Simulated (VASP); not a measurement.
# C19O2 in VASP: further runs

The runs below take C19O2 through single point, with PBEsol.

All numbers are computed with VASP 6.6.1; they aren't measurements. Logs are shortened: lines on timing, memory, paths and dates and some standing lists are left out, and cuts for length are marked.

## Step 1: The cell of the first run

The cell holds a slab with vacuum, 21 atoms: a = 7.398 Å, b = 7.398 Å, c = 13.000 Å, α = 90.00°, β = 90.00°, γ = 120.00°.

## Step 2: Single point, PBEsol

The input, INCAR:

```
ALGO = Normal
EDIFF = 1E-7
ENCUT = 520
GGA = PS
ISIF = 2
ISMEAR = 0
LASPH = True
LCHARG = False
LREAL = Auto
LWAVE = False
NBANDS = 60
NELM = 100
PREC = Accurate
SIGMA = 0.02
```

The input, KPOINTS:

```
k-points
0
Gamma
  2 2 1
```

The input, POSCAR:

```
C19O2
1.0
    7.3980000000      0.0000000000      0.0000000000
   -3.6990000000      6.4068560000      0.0000000000
    0.0000000000      0.0000000000     13.0000000000
C O
19 2
Direct
    0.0015130120     -0.0137971421      0.0625468924
    0.2255634545      0.0975970541      0.0625199845
    0.0015214138      0.3195404220      0.0625083927
    0.2255700795      0.4309274527      0.0625667708
    0.0015016009      0.6528739364      0.0625509291
    0.2255705663      0.7642575712      0.0625204862
    0.3347546729     -0.0138274349      0.0625151434
    0.5588866182      0.0975793469      0.0626790757
    0.3347775767      0.3195132710      0.0626069053
    0.5588894095      0.4309372065      0.0626997282
    0.3347895283      0.6528366169      0.0625910993
    0.5588894130      0.7642338102      0.0626618895
    0.6682091755     -0.0138069270      0.0626770296
    0.8923230853      0.0976238707      0.0625589326
    0.6682124960      0.3195793875      0.0627018755
    0.8923188872      0.4309655089      0.0625608384
    0.6681995311      0.6528897615      0.0626675855
    0.8922945444      0.7642940338      0.0625998667
    0.6146174978      0.1444814039      0.3286276604
    0.4337272619      0.0726263784      0.3326302749
    0.7955515752      0.2163488713      0.3250859391
```

Potentials or basis: VASP PAW PBE potentials, release 64 (C, O).

On the command line:

```sh
$ cat potpaw_PBE.64/C/POTCAR potpaw_PBE.64/O/POTCAR > POTCAR
$ mpirun -np 1 vasp_std > vasp.out
```

OUTCAR:

```text
EDIFF = 1E-7
   ENCUT = 520
   GGA = PS
   ISIF = 2
   ISMEAR = 0
   LASPH = True
   LREAL = Auto
   NELM = 100
   PREC = Accurate

 ion  position               nearest neighbor table
   1  0.002  0.986  0.063-  14 1.41  18 1.42   2 1.44
   2  0.226  0.098  0.063-   7 1.41   9 1.42   1 1.44
   3  0.002  0.320  0.063-  16 1.41  14 1.42   4 1.44
   4  0.226  0.431  0.063-   9 1.41  11 1.42   3 1.44
   5  0.002  0.653  0.063-  18 1.41  16 1.42   6 1.44
   6  0.226  0.764  0.063-  11 1.41   7 1.42   5 1.44
[... 10 lines left out ...]
  17  0.668  0.653  0.063-  12 1.41  10 1.42  18 1.44
  18  0.892  0.764  0.063-   5 1.41   1 1.42  17 1.44
  19  0.615  0.144  0.329-  20 1.17  21 1.17
  20  0.434  0.073  0.333-  19 1.17
  21  0.796  0.216  0.325-  19 1.17

  LATTYP: Found a hexagonal cell.
 ALAT       =     7.3980000000
 C/A-ratio  =     1.7572316842

  Lattice vectors:

 A1 = (   7.3980000000,   0.0000000000,   0.0000000000)
 A2 = (  -3.6990000000,   6.4068560000,   0.0000000000)
 A3 = (   0.0000000000,   0.0000000000,  13.0000000000)

Analysis of symmetry for initial positions (statically):
=====================================================================
 Subroutine PRICEL returns:
 Original cell was already a primitive cell.

 Routine SETGRP: Setting up the symmetry group for a
 hexagonal supercell.

 Subroutine GETGRP returns: Found  1 space group operations
 (whereof  1 operations were pure point group operations)
 out of a pool of 24 trial point group operations.

The static configuration has the point symmetry C_1 .

Analysis of symmetry for dynamics (positions and initial velocities):
=====================================================================
 Subroutine PRICEL returns:
 Original cell was already a primitive cell.

 Routine SETGRP: Setting up the symmetry group for a
 hexagonal supercell.

 Subroutine GETGRP returns: Found  1 space group operations
 (whereof  1 operations were pure point group operations)
 out of a pool of 24 trial point group operations.

The dynamic configuration has the point symmetry C_1 .

 Subroutine INISYM returns: Found  1 space group operations
 (whereof  1 operations are pure point group operations),
 and found     1 'primitive' translations

[... 113 lines left out ...]
   EDIFFG = 0.1E-05   stopping-criterion for IOM
   NSW    =      0    number of steps for IOM
   IBRION =     -1    ionic relax: 0-MD 1-quasi-New 2-CG
   NFREE  =      0    steps in history (QN), initial steepest desc. (CG)
   ISIF   =      2    stress and relaxation
   ISYM   =      2    0-nonsym 1-usesym 2-fastsym
   POTIM  = 0.5000    time-step for ionic-motion
   TEBEG  =    0.0;   TEEND  =   0.0 temperature during run
   PSTRESS=    0.0 pullay stress
   NELECT =      88.0000    total number of electrons
   NUPDOWN=      -1.0000    fix difference up-down
   EMIN   =  10.00;   EMAX   =-10.00  energy-range for DOS
   EFERMI =   0.00;   METHOD = LEGACY
   ISMEAR =     0;   SIGMA  =   0.02  broadening in eV -4-tet -1-fermi 0-gaus
   EFERMI_NEDOS =   21; number of points for ismear=-14 and -15
   IALGO  =     38    algorithm
   IMIX   =      4    mixing-type and parameters
     AMIX     =   0.40;   BMIX     =  1.00
     AMIX_MAG =   1.60;   BMIX_MAG =  1.00
  volume/ion in A,a.u.               =      29.34       198.01
  Fermi-wavevector in a.u.,A,eV,Ry     =   0.855726  1.617088  9.963102  0.732267
  Thomas-Fermi vector in A             =   1.972520
   LORBIT       =      0    0 simple, 1 ext, 2 COOP (PROOUT), +10 PAW based schemes
   GGA     = PS    functional components
   LHFCALC =     F    Hartree Fock is set to
   AEXX    =    0.0000 exact exchange contribution
   IVDW    =     0    specifies the selected vdW correction
   LEPSILON=     F    determine dielectric tensor
   LRPA    =     F    only Hartree local field effects (RPA)
 non-spin polarized calculation
 Gauss-broadening in eV      SIGMA  =   0.02
  energy-cutoff  :      520.00
  volume of cell :      616.17
 maximum number of plane-waves:     16651
 NGX is ok and might be reduce to    56
   NGX = 27   NGY = 27   NGZ = 49

 number of electron      88.0000000 magnetization

 Free energy of the ion-electron system (eV)
  ---------------------------------------------------
  ext. energy  EPLUGINS =         0.00000000
  ---------------------------------------------------
  free energy    TOTEN  =      -196.82952179 eV

  energy without entropy =     -196.82952179  energy(sigma->0) =     -196.82952179

 E-fermi :  -1.6757     XC(G=0):  -4.0224

 val. band max:       -1.7541884826   @ k =   0.0000   0.0000   0.0000
 cond. band min:      -1.5967707588   @ k =   0.0000   0.0000   0.0000
 fundamental gap:      0.1574177238
 Fermi energy:        -1.6756808906

 k-point     1 :       0.0000    0.0000    0.0000
  band No.  band energies     occupation
      1     -26.4332      2.00000
      2     -25.4314      2.00000
      3     -21.1584      2.00000
      4     -18.5810      2.00000
      5     -18.5798      2.00000
      6     -18.5704      2.00000
[... 225 lines left out ...]
     55       3.5163      0.00000
     56       3.9504      0.00000
 [bands above 56 left out]

------------------------ aborting loop because EDIFF is reached ----------------------------------------

  FORCE on cell =-STRESS in cart. coord.  units (eV):
  Direction    XX          YY          ZZ          XY          YZ          ZX
  --------------------------------------------------------------------------------------
  -------------------------------------------------------------------------------------
  Total       -0.0010534     -2.5520941     -0.1730347      5.2298668     -0.0216773     -0.0508605
  in kB       -0.0027389     -6.6359732     -0.4499260     13.5987367     -0.0563656     -0.1322478
  external PRESSURE =      -2.3628794 kB  Pullay stress =       0.0000000 kB

 VOLUME and BASIS-vectors are now :
 -----------------------------------------------------------------------------
  energy-cutoff  :      520.00
  volume of cell :      616.17
      direct lattice vectors                 reciprocal lattice vectors
     7.398000000  0.000000000  0.000000000     0.135171668  0.078041398  0.000000000
    -3.699000000  6.406856000  0.000000000     0.000000000  0.156082796  0.000000000
     0.000000000  0.000000000 13.000000000     0.000000000  0.000000000  0.076923077

 POSITION                                       TOTAL-FORCE (eV/Angst)
 -----------------------------------------------------------------------------------
     -3.63677      6.31846      0.81311         0.001009      0.005198      0.002074
      1.30771      0.62529      0.81276         0.002082     -0.000857     -0.001080
     -1.17072      2.04725      0.81261         0.007937     -0.003017      0.001516
      0.07477      2.76089      0.81337         0.000069     -0.000934     -0.000996
     -2.40387      4.18287      0.81316         0.002035      0.003564      0.003440
     -1.15822      4.89649      0.81277         0.001826      0.002928      0.000544
[... 13 lines left out ...]
      2.94007      0.46531      4.32419        -0.620537     -0.264989      0.026592
      5.08522      1.38612      4.22612         0.617954      0.264935     -0.029856
 -----------------------------------------------------------------------------------
    total drift:                               -0.001567      0.001953      0.056977

  FREE ENERGIE OF THE ION-ELECTRON SYSTEM (eV)
  ---------------------------------------------------
  free  energy   TOTEN  =      -196.8295217921 eV

  energy  without entropy=     -196.8295217907  energy(sigma->0) =     -196.82952179
```

OSZICAR:

```text
N       E                     dE             d eps       ncg     rms          rms(c)
DAV:   1     0.719120533801E+03    0.71912E+03   -0.36441E+04   496   0.117E+03
DAV:   2    -0.966766340786E+02   -0.81580E+03   -0.78989E+03   688   0.287E+02
DAV:   3    -0.206570097968E+03   -0.10989E+03   -0.10937E+03   552   0.110E+02
[... 18 lines left out ...]
DAV:  22    -0.196829520535E+03   -0.10979E-05   -0.41961E-08   332   0.526E-04    0.249E-04
DAV:  23    -0.196829521294E+03   -0.75926E-06   -0.51290E-08   332   0.508E-04    0.110E-04
DAV:  24    -0.196829521623E+03   -0.32862E-06   -0.19505E-08   308   0.331E-04    0.151E-04
DAV:  25    -0.196829521775E+03   -0.15193E-06   -0.55859E-09   308   0.222E-04    0.540E-05
DAV:  26    -0.196829521792E+03   -0.17419E-07   -0.39108E-10   360   0.134E-04
   1 F= -.19682952E+03 E0= -.19682952E+03  d E =-.141554E-08
```

Wall time 3.9 min (1 thread of Intel Xeon Platinum 8488C (Sapphire Rapids), shared host); peak memory 0.62 GiB.

What came out:

* Free energy: -196.8295 eV
* Largest force: 0.675 eV/Å
* Band gap on the k mesh: 0.16 eV, direct

Forces on the atoms (eV/Å):
```
C    0.001  0.005  0.002
C    0.002 -0.001 -0.001
C    0.008 -0.003  0.002
C    0.000 -0.001 -0.001
C    0.002  0.004  0.003
C    0.002  0.003  0.001
C    0.003 -0.002  0.000
C    0.000 -0.004  0.000
C   -0.002  0.000  0.001
C   -0.001  0.004 -0.001
C   -0.001  0.002 -0.002
C   -0.004  0.000 -0.001
C    0.001 -0.003 -0.001
C   -0.004 -0.003  0.004
C   -0.001  0.002  0.001
C   -0.003  0.005  0.002
C    0.001 -0.003 -0.001
C   -0.002 -0.002  0.002
C    0.001 -0.003 -0.005
O   -0.621 -0.265  0.027
O    0.618  0.265 -0.030
```

Caveat: the k points lie up to 0.49 Å⁻¹ apart; the PAW data sets were made with another functional, which shifts forces and pressure a little.

## Step 3: Single point, PBEsol

The input, INCAR:

```
SYSTEM = C19O2
  PREC = Accurate
  ENCUT = 520
  EDIFF = 1E-7
  ISMEAR = 0
  SIGMA = 0.02
  LREAL = Auto
  LASPH = .TRUE.
  NELM = 100
  ALGO = Normal
  ISIF = 2
  LWAVE = .FALSE.
  LCHARG = .FALSE.
  GGA = PS
  NBANDS = 60
```

The input, KPOINTS:

```
Automatic mesh
0
G
  2 2 1
  0 0 0
```

The input, POSCAR:

```
C19O2
1.0
    7.3980000000      0.0000000000      0.0000000000
   -3.6990000000      6.4068560000      0.0000000000
    0.0000000000      0.0000000000     13.0000000000
C O
19 2
Direct
    0.0015130503     -0.0137970949      0.0625469231
    0.2255634423      0.0975970117      0.0625200000
    0.0015213233      0.3195403487      0.0625083846
    0.2255700958      0.4309274315      0.0625667692
    0.0015015571      0.6528738901      0.0625509231
    0.2255705106      0.7642575391      0.0625204615
    0.3347547364     -0.0138273749      0.0625151538
    0.5588866053      0.0975793743      0.0626790769
    0.3347776248      0.3195133463      0.0626069231
    0.5588894218      0.4309372647      0.0626996923
    0.3347894746      0.6528365863      0.0625910769
    0.5588894133      0.7642338145      0.0626619231
    0.6682091340     -0.0138069281      0.0626770000
    0.8923231482      0.0976238579      0.0625589231
    0.6682125017      0.3195793694      0.0627018462
    0.8923189298      0.4309655157      0.0625608462
    0.6681995687      0.6528898105      0.0626676154
    0.8922945035      0.7642940625      0.0625998462
    0.6146175957      0.1444814742      0.3286276923
    0.4337272397      0.0726264177      0.3326303077
    0.7955515596      0.2163488613      0.3250859231
```

Potentials or basis: VASP PAW PBE potentials, release 64 (C, O).

On the command line:

```sh
$ cat potpaw_PBE.64/C/POTCAR potpaw_PBE.64/O/POTCAR > POTCAR
$ mpirun -np 1 vasp_std > vasp.out
```

OUTCAR:

```text
SYSTEM = C19O2
   PREC = Accurate
   ENCUT = 520
   EDIFF = 1E-7
   ISMEAR = 0
   LREAL = Auto
   LASPH = .TRUE.
   NELM = 100
   ISIF = 2
   GGA = PS

 ion  position               nearest neighbor table
   1  0.002  0.986  0.063-  14 1.41  18 1.42   2 1.44
   2  0.226  0.098  0.063-   7 1.41   9 1.42   1 1.44
   3  0.002  0.320  0.063-  16 1.41  14 1.42   4 1.44
   4  0.226  0.431  0.063-   9 1.41  11 1.42   3 1.44
   5  0.002  0.653  0.063-  18 1.41  16 1.42   6 1.44
[... 469 lines left out ...]
  Total       -0.0010804     -2.5520799     -0.1730347      5.2298561     -0.0216772     -0.0508598
  in kB       -0.0028093     -6.6359362     -0.4499259     13.5987089     -0.0563651     -0.1322461
  external PRESSURE =      -2.3628905 kB  Pullay stress =       0.0000000 kB

 VOLUME and BASIS-vectors are now :
 -----------------------------------------------------------------------------
  energy-cutoff  :      520.00
  volume of cell :      616.17
      direct lattice vectors                 reciprocal lattice vectors
     7.398000000  0.000000000  0.000000000     0.135171668  0.078041398  0.000000000
    -3.699000000  6.406856000  0.000000000     0.000000000  0.156082796  0.000000000
     0.000000000  0.000000000 13.000000000     0.000000000  0.000000000  0.076923077

 POSITION                                       TOTAL-FORCE (eV/Angst)
 -----------------------------------------------------------------------------------
     -3.63677      6.31846      0.81311         0.001016      0.005178      0.002068
      1.30771      0.62529      0.81276         0.002091     -0.000824     -0.001077
     -1.17073      2.04725      0.81261         0.007975     -0.002994      0.001518
      0.07477      2.76089      0.81337         0.000043     -0.000937     -0.000997
     -2.40387      4.18287      0.81316         0.002028      0.003590      0.003438
     -1.15822      4.89649      0.81277         0.001836      0.002941      0.000546
[... 13 lines left out ...]
      2.94007      0.46531      4.32419        -0.620467     -0.264959      0.026591
      5.08522      1.38612      4.22612         0.618012      0.264960     -0.029857
 -----------------------------------------------------------------------------------
    total drift:                               -0.001566      0.001955      0.056977

  FREE ENERGIE OF THE ION-ELECTRON SYSTEM (eV)
  ---------------------------------------------------
  free  energy   TOTEN  =      -196.8295218620 eV

  energy  without entropy=     -196.8295218606  energy(sigma->0) =     -196.82952186
```

OSZICAR:

```text
N       E                     dE             d eps       ncg     rms          rms(c)
DAV:   1     0.719120531590E+03    0.71912E+03   -0.36441E+04   496   0.117E+03
DAV:   2    -0.966766317653E+02   -0.81580E+03   -0.78989E+03   688   0.287E+02
DAV:   3    -0.206570097616E+03   -0.10989E+03   -0.10937E+03   552   0.110E+02
[... 18 lines left out ...]
DAV:  22    -0.196829520605E+03   -0.10978E-05   -0.41991E-08   332   0.526E-04    0.249E-04
DAV:  23    -0.196829521364E+03   -0.75941E-06   -0.51237E-08   332   0.508E-04    0.110E-04
DAV:  24    -0.196829521693E+03   -0.32877E-06   -0.19553E-08   308   0.331E-04    0.151E-04
DAV:  25    -0.196829521845E+03   -0.15178E-06   -0.55761E-09   308   0.222E-04    0.540E-05
DAV:  26    -0.196829521862E+03   -0.17404E-07   -0.40705E-10   360   0.134E-04
   1 F= -.19682952E+03 E0= -.19682952E+03  d E =-.141534E-08
```

stdout:

```text
POSCAR found type information on POSCAR C O
 POSCAR found :  2 types and      21 ions
 scaLAPACK will be used
 -----------------------------------------------------------------------------
|                                                                             |
|                                                                             |
|     You enforced a specific xc type in the INCAR file but a different       |
|     I HOPE YOU KNOW WHAT YOU ARE DOING!                                     |
|                                                                             |
 -----------------------------------------------------------------------------

 LDA part: xc-table for (Slater+PW92), standard interpolation
 POSCAR, INCAR and KPOINTS ok, starting setup
 FFT: planning ... GRIDC
 FFT: planning ... GRID_SOFT
 FFT: planning ... GRID
 WAVECAR not read
 entering main loop
```

Run time: 4 min. Hardware: 1 thread of Intel Xeon Platinum 8488C (Sapphire Rapids), shared host; peak memory 0.62 GiB.

What came out:

```yaml
Free_energy: -196.8295 eV
Largest_force: 0.675 eV/Å
Band_gap_on_the_k_mesh: 0.16 eV, direct
```

Forces in eV/Å, atoms in the order of the input:
```
C    0.001  0.005  0.002
C    0.002 -0.001 -0.001
C    0.008 -0.003  0.002
C    0.000 -0.001 -0.001
C    0.002  0.004  0.003
C    0.002  0.003  0.001
C    0.003 -0.003  0.000
C    0.000 -0.004  0.000
C   -0.002  0.000  0.001
C   -0.001  0.004 -0.001
C   -0.001  0.002 -0.002
C   -0.004  0.000 -0.001
C    0.001 -0.003 -0.001
C   -0.004 -0.003  0.004
C   -0.001  0.002  0.001
C   -0.003  0.005  0.002
C    0.001 -0.003 -0.001
C   -0.002 -0.002  0.002
C    0.001 -0.003 -0.005
O   -0.620 -0.265  0.027
O    0.618  0.265 -0.030
```

Caveat: the k points lie up to 0.49 Å⁻¹ apart; the PAW data sets were made with another functional, which shifts forces and pressure a little.

## Step 4: Single point, PBEsol

The input, INCAR:

```
SYSTEM = C19O2
  ALGO = Normal
  EDIFF = 1E-7
  ENCUT = 520
  GGA = PS
  ISIF = 2
  ISMEAR = 0
  LASPH = .True.
  LCHARG = .True.
  LELF = .True.
  LREAL = Auto
  LVHAR = .True.
  LWAVE = .False.
  NBANDS = 60
  NELM = 100
  PREC = Accurate
  SIGMA = 0.02
```

The input, KPOINTS:

```
k-points
0
Gamma
  2 2 1
  0 0 0
```

The input, POSCAR:

```
C19O2
1.0
    7.3980000000      0.0000000000      0.0000000000
   -3.6990000000      6.4068560000      0.0000000000
    0.0000000000      0.0000000000     13.0000000000
C O
19 2
Direct
    0.0020440790     -0.0123592601      0.0619379231
    0.2261005911      0.0990232963      0.0619770000
    0.0020592193      0.3209767786      0.0617974615
    0.2260937872      0.4323465363      0.0619450769
    0.0020369113      0.6543117248      0.0619712308
    0.2261033103      0.7656905353      0.0619780000
    0.3352957959     -0.0123840773      0.0620215385
    0.5594068688      0.0990078441      0.0620888462
    0.3353102338      0.3209505567      0.0620256923
    0.5594028176      0.4323519992      0.0621103846
    0.3353133377      0.6542703629      0.0620098462
    0.5594035575      0.7656476125      0.0620912308
    0.6687300192     -0.0123701859      0.0620528462
    0.8928554629      0.0990526399      0.0618601538
    0.6687266922      0.3210059661      0.0620870769
    0.8928423284      0.4323802502      0.0619125385
    0.6687070032      0.6543093836      0.0620685385
    0.8928094434      0.7657086409      0.0620106923
    0.6670058694      0.1359044124      0.3322350769
    0.4863154344      0.0606684464      0.3404130000
    0.8477853766      0.2111806477      0.3244833077
```

On the command line:

```sh
$ cat potpaw_PBE.64/C/POTCAR potpaw_PBE.64/O/POTCAR > POTCAR
$ mpirun -np 1 vasp_std > vasp.out
```

Wall time 4.4 min (1 thread of Intel Xeon Platinum 8488C (Sapphire Rapids), shared host); peak memory 0.61 GiB.

Results (log left out):

```yaml
Free_energy: -196.8270 eV
Largest_force: 0.709 eV/Å
Band_gap_on_the_k_mesh: 0.16 eV, direct
```

Forces on the atoms (eV/Å):
```
C    0.006  0.001 -0.002
C    0.004  0.001  0.001
C    0.002 -0.002  0.004
C   -0.002  0.003 -0.005
C    0.002  0.006  0.000
C    0.001 -0.002  0.000
C    0.005 -0.002 -0.006
C   -0.001 -0.004  0.003
C    0.000 -0.003  0.004
C    0.000 -0.003 -0.001
C    0.001  0.003 -0.001
C   -0.004  0.002 -0.001
C    0.001 -0.002  0.002
C   -0.005 -0.001  0.003
C    0.000 -0.002  0.002
C   -0.002  0.001  0.003
C   -0.002  0.007 -0.001
C   -0.002  0.000  0.001
C    0.001 -0.003 -0.001
O   -0.642 -0.295  0.061
O    0.638  0.293 -0.064
```

Levels at points of the mesh, in eV from the valence-band top:
| k point | band 41 | band 42 | band 43 | band 44 | band 45 | band 46 | band 47 | band 48 |
| --- | --- | --- | --- | --- | --- | --- | --- | --- |
| (0.00, 0.00, 0.00) | -3.10 | -2.75 | 0.00 | 0.00 | 0.16 | 0.16 | 3.03 | 4.01 |
| (0.50, 0.00, 0.00) | -2.59 | -2.56 | -2.56 | -2.36 | 1.86 | 2.54 | 2.55 | 2.61 |
| (0.00, 0.50, 0.00) | -2.62 | -2.55 | -2.54 | -2.27 | 1.71 | 2.50 | 2.51 | 2.68 |
| (0.50, 0.50, 0.00) | -2.61 | -2.57 | -2.56 | -2.22 | 1.62 | 2.54 | 2.56 | 2.66 |

Caveat: the k points lie up to 0.49 Å⁻¹ apart; the PAW data sets were made with another functional, which shifts forces and pressure a little.

(Continued in part 2 of 2.)
